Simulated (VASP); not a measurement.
# TePb (Fm-3m) in VASP: elastic constants with LDA

Aim: the elastic constants of TePb with LDA.

Program: VASP 6.6.1. These are calculated values, not measurements. Logs are shortened: lines on timing, memory, paths and dates and some standing lists are left out, and cuts for length are marked.

## Step 1: The cell of the first run

The structure is cubic, space group Fm-3m (No. 225). The conventional cell has a = 5.979 Å, b = 5.979 Å, c = 5.979 Å, α = 90.00°, β = 90.00°, γ = 90.00°. Within 3.9 Å of Te (site symmetry m-3m) lie 6 Pb at 2.99 Å. Pb (site symmetry m-3m) has 6 Te at 2.99 Å within 3.9 Å.

## Step 2: Elastic constants, LDA

File INCAR:

```
  ALGO = Normal
  EDIFF = 1E-8
  ENCUT = 500
  GGA = CA
  GGA_COMPAT = F
  IBRION = 6
  ISIF = 3
  ISMEAR = 0
  LASPH = T
  LCHARG = F
  LREAL = F
  LWAVE = F
  NBANDS = 17
  NELM = 120
  NFREE = 2
  NSW = 1
  POTIM = 0.015
  PREC = Accurate
  SIGMA = 0.01
```

File KPOINTS:

```
k-points
0
Gamma
  6 6 6
```

File POSCAR:

```
TePb
1.0
    0.0000000000      2.9897428861      2.9897428861
    2.9897428861      0.0000000000      2.9897428861
    2.9897428861      2.9897428861      0.0000000000
Te Pb
1 1
Direct
    0.5000000000      0.5000000000      0.5000000000
    0.0000000000      0.0000000000      0.0000000000
```

Potentials or basis: VASP PAW LDA potentials, release 64 (Te, Pb_d).

The run is started by

```
$ cat potpaw_LDA.64/Te/POTCAR potpaw_LDA.64/Pb_d/POTCAR > POTCAR
$ mpirun -np 1 vasp_std > vasp.out
```

OUTCAR:

```text
EDIFF = 1E-8
   ENCUT = 500
   GGA = CA
   IBRION = 6
   ISIF = 3
   ISMEAR = 0
   LASPH = T
   LREAL = F
   NELM = 120
   NFREE = 2
   NSW = 1
   POTIM = 0.015
   PREC = Accurate

 ion  position               nearest neighbor table
   1  0.500  0.500  0.500-   2 2.99   2 2.99   2 2.99   2 2.99   2 2.99   2 2.99
   2  0.000  0.000  0.000-   1 2.99   1 2.99   1 2.99   1 2.99   1 2.99   1 2.99

  LATTYP: Found a face centered cubic cell.
 ALAT       =     5.9794857722

  Lattice vectors:

 A1 = (   0.0000000000,   2.9897428861,   2.9897428861)
 A2 = (   2.9897428861,   0.0000000000,   2.9897428861)
 A3 = (   2.9897428861,   2.9897428861,   0.0000000000)

Analysis of symmetry for initial positions (statically):
=====================================================================
 Subroutine PRICEL returns:
 Original cell was already a primitive cell.

 Routine SETGRP: Setting up the symmetry group for a
 face centered cubic supercell.

 Subroutine GETGRP returns: Found 48 space group operations
 (whereof 48 operations were pure point group operations)
 out of a pool of 48 trial point group operations.

The static configuration has the point symmetry O_h .

Analysis of symmetry for dynamics (positions and initial velocities):
=====================================================================
 Subroutine PRICEL returns:
 Original cell was already a primitive cell.

 Routine SETGRP: Setting up the symmetry group for a
 face centered cubic supercell.

 Subroutine GETGRP returns: Found 48 space group operations
 (whereof 48 operations were pure point group operations)
 out of a pool of 48 trial point group operations.

The dynamic configuration has the point symmetry O_h .

 Subroutine INISYM returns: Found 48 space group operations
 (whereof 48 operations are pure point group operations),
 and found     1 'primitive' translations

----------------------------------------------------------------------------------------

                                     Primitive cell

  volume of cell :      53.4480

  direct lattice vectors                    reciprocal lattice vectors
     0.000000000  2.989742886  2.989742886    -0.167238461  0.167238461  0.167238461
     2.989742886  0.000000000  2.989742886     0.167238461 -0.167238461  0.167238461
     2.989742886  2.989742886  0.000000000     0.167238461  0.167238461 -0.167238461

  length of vectors
     4.228134938  4.228134938  4.228134938     0.289665512  0.289665512  0.289665512

  position of ions in fractional coordinates (direct lattice)
     0.500000000  0.500000000  0.500000000
     0.000000000  0.000000000  0.000000000

  ion indices of the primitive-cell ions
   primitive index   ion index
                 1           1
                 2           2

----------------------------------------------------------------------------------------

 KPOINTS: k-points

Automatic generation of k-mesh.
 Grid dimensions read from file:
 generate k-points for:    6    6    6

 Generating k-lattice:

  Cartesian coordinates                     Fractional coordinates (reciprocal lattice)
    -0.027873077  0.027873077  0.027873077     0.166666667  0.000000000  0.000000000
     0.027873077 -0.027873077  0.027873077     0.000000000  0.166666667  0.000000000
[... 89 lines left out ...]

 number of electron      20.0000001 magnetization

 Free energy of the ion-electron system (eV)
  ---------------------------------------------------
  ext. energy  EPLUGINS =         0.00000000
  ---------------------------------------------------
  free energy    TOTEN  =        -8.31367408 eV

  energy without entropy =       -8.31350428  energy(sigma->0) =       -8.31358918

------------------------ aborting loop because EDIFF is reached ----------------------------------------

  FORCE on cell =-STRESS in cart. coord.  units (eV):
  Direction    XX          YY          ZZ          XY          YZ          ZX
  --------------------------------------------------------------------------------------
  -------------------------------------------------------------------------------------
  Total        4.9783074      4.9783074      4.9783074     -0.0000000      0.0000000      0.0000000
  in kB      149.2315931    149.2315931    149.2315931     -0.0000000      0.0000000      0.0000000
  external PRESSURE =     149.2315931 kB  Pullay stress =       0.0000000 kB
[... 89 lines left out ...]
  FREE ENERGIE OF THE ION-ELECTRON SYSTEM (eV)
  ---------------------------------------------------
  free  energy   TOTEN  =        -8.2284695786 eV

  energy  without entropy=       -8.2284695786  energy(sigma->0) =       -8.22846958

[... ionic steps 4 to 14 ...]

--------------------------------------- Ionic step       15  -------------------------------------------

 number of electron      20.0000001 magnetization

------------------------ aborting loop because EDIFF is reached ----------------------------------------
[... 67 lines left out ...]
--------------------------------------- Ionic step       17  -------------------------------------------

 number of electron      20.0000000 magnetization

 Free energy of the ion-electron system (eV)
  ---------------------------------------------------
  ext. energy  EPLUGINS =         0.00000000
  ---------------------------------------------------
  free energy    TOTEN  =        -8.31386692 eV

  energy without entropy =       -8.31386307  energy(sigma->0) =       -8.31386499

 E-fermi :   8.9746     XC(G=0): -10.6357

 val. band max:        8.9545951612   @ k =   0.5000   0.0000   0.0000
 cond. band min:       8.9945586151   @ k =   0.5000   0.0000   0.0000
 fundamental gap:      0.0399634540
 Fermi energy:         8.9745768873

 k-point     1 :       0.0000    0.0000    0.0000
  band No.  band energies     occupation
      1      -8.4580      2.00000
      2      -8.4577      2.00000
      3      -8.4200      2.00000
      4      -8.4200      2.00000
      5      -8.4199      2.00000
      6      -5.4619      2.00000
[... 457 lines left out ...]
      4      -8.3852      2.00000
      5      -8.3688      2.00000
      6      -2.7155      2.00000
[... 9 lines left out ...]
     16      17.4363      0.00000
     17      19.5368      0.00000

 [... further k-points ...]
[... 5 lines left out ...]
  --------------------------------------------------------------------------------------
  -------------------------------------------------------------------------------------
  Total        4.9991504      4.9940157      4.9940157      0.0000000      0.0000000      0.0000000
  in kB      149.8563890    149.7024699    149.7024699      0.0000000      0.0000000      0.0000000
  external PRESSURE =     149.7537763 kB  Pullay stress =       0.0000000 kB
[... 17 lines left out ...]
  FREE ENERGIE OF THE ION-ELECTRON SYSTEM (eV)
  ---------------------------------------------------
  free  energy   TOTEN  =        -8.3138669225 eV

  energy  without entropy=       -8.3138630672  energy(sigma->0) =       -8.31386499

 INTERNAL STRAIN TENSORS FROM STRAINED CELLS
 ============================================

 INTERNAL STRAIN TENSOR FOR ION    1 for displacements in x,y,z  (eV/Angst):
          X           Y           Z          XY          YZ          ZX
  --------------------------------------------------------------------------------
  x    -0.00000    -0.00000    -0.00000     0.00000     0.00000    -0.00000
  y     0.00000     0.00000     0.00000     0.00000     0.00000     0.00000
  z    -0.00000     0.00000     0.00000     0.00000     0.00000     0.00000

 INTERNAL STRAIN TENSORS FROM DISPLACED ATOMS
 ============================================

 INTERNAL STRAIN TENSOR FOR ION    1 for displacements in x,y,z  (eV/Angst):
          X           Y           Z          XY          YZ          ZX
  --------------------------------------------------------------------------------
  x     0.00000     0.00000     0.00000     0.00000     0.00000     0.00000
  y     0.00000     0.00000     0.00000     0.00000     0.00000     0.00000
  z     0.00000     0.00000     0.00000     0.00000     0.00000     0.00000

 INTERNAL STRAIN TENSOR FOR ION    2 for displacements in x,y,z  (eV/Angst):
          X           Y           Z          XY          YZ          ZX
  --------------------------------------------------------------------------------
  x     0.00000     0.00000     0.00000     0.00000     0.00000     0.00000
  y     0.00000     0.00000     0.00000     0.00000     0.00000     0.00000
  z     0.00000     0.00000     0.00000     0.00000     0.00000     0.00000

 Eigenvectors and eigenvalues of the dynamical matrix
 ----------------------------------------------------

   1 f  =    0.003451 THz     0.021681 2PiTHz    0.115099 cm-1     0.014270 meV
             X         Y         Z           dx          dy          dz
      2.989743  2.989743  2.989743     0.024916   -0.165551    0.591881
      0.000000  0.000000  0.000000     0.031937   -0.212206    0.758682
[... 21 lines left out ...]
   6 f/i=    1.208193 THz     7.591300 2PiTHz   40.300979 cm-1     4.996682 meV
             X         Y         Z           dx          dy          dz
      2.989743  2.989743  2.989743    -0.765957   -0.186974    0.000000
      0.000000  0.000000  0.000000     0.597557    0.145866    0.000000

--------------------------------------------------------------------------------------------------------

 ELASTIC MODULI CONTR FROM IONIC RELAXATION (kBar)
 Direction    XX          YY          ZZ          XY          YZ          ZX
 --------------------------------------------------------------------------------
 XX           0.0000      0.0000      0.0000      0.0000      0.0000      0.0000
 YY           0.0000      0.0000      0.0000      0.0000      0.0000      0.0000
 ZZ           0.0000      0.0000      0.0000      0.0000      0.0000      0.0000
 XY           0.0000      0.0000      0.0000      0.0000      0.0000      0.0000
 YZ           0.0000      0.0000      0.0000      0.0000      0.0000      0.0000
 ZX           0.0000      0.0000      0.0000      0.0000      0.0000      0.0000
 --------------------------------------------------------------------------------

 TOTAL ELASTIC MODULI (kBar)
 Direction    XX          YY          ZZ          XY          YZ          ZX
 --------------------------------------------------------------------------------
 XX        2625.9132    -34.2951    -34.2951     -0.0000     -0.0000      0.0000
 YY         -34.2951   2625.9132    -34.2951      0.0000      0.0000      0.0000
 ZZ         -34.2951    -34.2951   2625.9132      0.0000     -0.0000      0.0000
 XY          -0.0000      0.0000      0.0000   -169.4366     -0.0000      0.0000
 YZ          -0.0000      0.0000     -0.0000     -0.0000   -169.4366      0.0000
 ZX           0.0000      0.0000      0.0000      0.0000      0.0000   -169.4366
 --------------------------------------------------------------------------------
```

Wall time 5.8 min (1 thread of Intel Xeon 8481C, shared host); peak memory 0.25 GiB.

What came out:

```
Elastic constants C11, C12, C44                         : 278, 11, -17 GPa
Voigt bulk modulus                                      : 100 GPa
Highest phonon frequency at Γ, LO-TO splitting left out : 0 cm⁻¹
Most unstable mode                                      : 40i cm⁻¹
```

Phonon frequencies in cm⁻¹ (negative: imaginary):
| q point | frequencies |
| --- | --- |
| (0.000, 0.000, 0.000) | -40 -40 -40 0 0 0 |

Elastic tensor in Voigt notation (GPa, in the Cartesian axes of the cell as first typed):
```
278  11  11   0   0   0
 11 278  11   0   0   0
 11  11 278   0   0   0
  0   0   0 -17   0   0
  0   0   0   0 -17   0
  0   0   0   0   0 -17
```

Clamped-ion elastic tensor (GPa):
```
278  11  11   0   0   0
 11 278  11   0   0   0
 11  11 278   0   0   0
  0   0   0 -17   0   0
  0   0   0   0 -17   0
  0   0   0   0   0 -17
```

Note on the elastic constants: the cell is under a pressure of 14.9 GPa, the mean of the first three numbers on the first "in kB" line of OUTCAR. With IBRION = 6, VASP's tables follow a convention in which the nine constants of the upper-left block (C11, C12, …, C33) lack the cell's pressure, while stability, moduli and sound speeds follow from the slopes of stress against strain, which include it. So 14.9 GPa was added to those nine, and the others, such as C44, are unchanged. That makes C11 278 GPa in place of 263, and the Voigt bulk modulus 100 GPa in place of 85. The table in the OUTCAR excerpt is as VASP printed it.

Caveat: the cell is under stress, which shifts elastic constants; some modes are imaginary; the elastic tensor has a negative eigenvalue, so either the cell is unstable as it stands or the mesh is too thin; spin-orbit coupling is left out, which moves the levels of the heavy elements.
